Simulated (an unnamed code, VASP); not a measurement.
## In2SnTe2: VASP beside the unnamed code

```
In Sn Te
1.0
     4.44186    0.00000    0.00000
    -2.22093    3.84676    0.00000
     0.00000    0.00000    9.85653
In Sn Te
2 1 2
Direct
  0.66667 0.33333 0.61949
  0.33333 0.66667 0.38051
  0.00000 0.00000 0.00000
  0.66667 0.33333 0.19207
  0.33333 0.66667 0.80793
```

Change from the starting cell: species swapped into the EuMn2P2 type (P-3m1, No. 164).

Alike in both runs: functional PBE; k mesh 6 × 6 × 2; occupations gaussian, width 0.1 eV; no spin polarisation.

The unnamed code relaxed the structure, and its values are those at the end. VASP's run is a single point on that final structure, the one shown.

```csv
,VASP,unnamed code
version,VASP 6.6.1,unnamed code
potentials or method,"VASP PAW PBE potentials, release 64 (In_d, Sn_d, Te)","scalar-relativistic, plane waves, PAW"
plane-wave cutoff (eV),520,420
valence electrons in the cell,52,72
```

VASP gave:

| Property | Result |
| --- | --- |
| gap on the k mesh at the Fermi level (eV) | none |
| pressure (GPa) | 0.0 |
| rms of the force components (eV/Å) | 0.005 |

Problem. Which values does the unnamed code return?

Solution. gap on the k mesh at the Fermi level (eV): none; pressure (GPa): 0.0; rms of the force components (eV/Å): 0.006.

A gap of «none» marks a metal or a gap that the smearing closes. VASP's potentials hold 52 valence electrons a cell and the unnamed code's 72, so a difference there can come from the potentials and not from the codes.

Spin-orbit coupling is off throughout.

How long it took:

|  | VASP | unnamed code |
| --- | --- | --- |
| wall time | not given | 48 s |
| run on | 1 core | 1 thread |
| processor | Intel Xeon 8259CL | Intel Xeon 6975P-C (Granite Rapids) |
| launch command | `mpirun -np 1 vasp_std > vasp.out` | `dft run input.yaml --threads 1 --pin off --max-ram 2560MiB --backend cpu --events-out ev --progress --plain --runs-dir out` |

Each run was timed once on a shared host, so it is rough. The unnamed code's time covers its whole relaxation, of 13 steps. The unnamed code was a development build. These times show the scale of the cost.
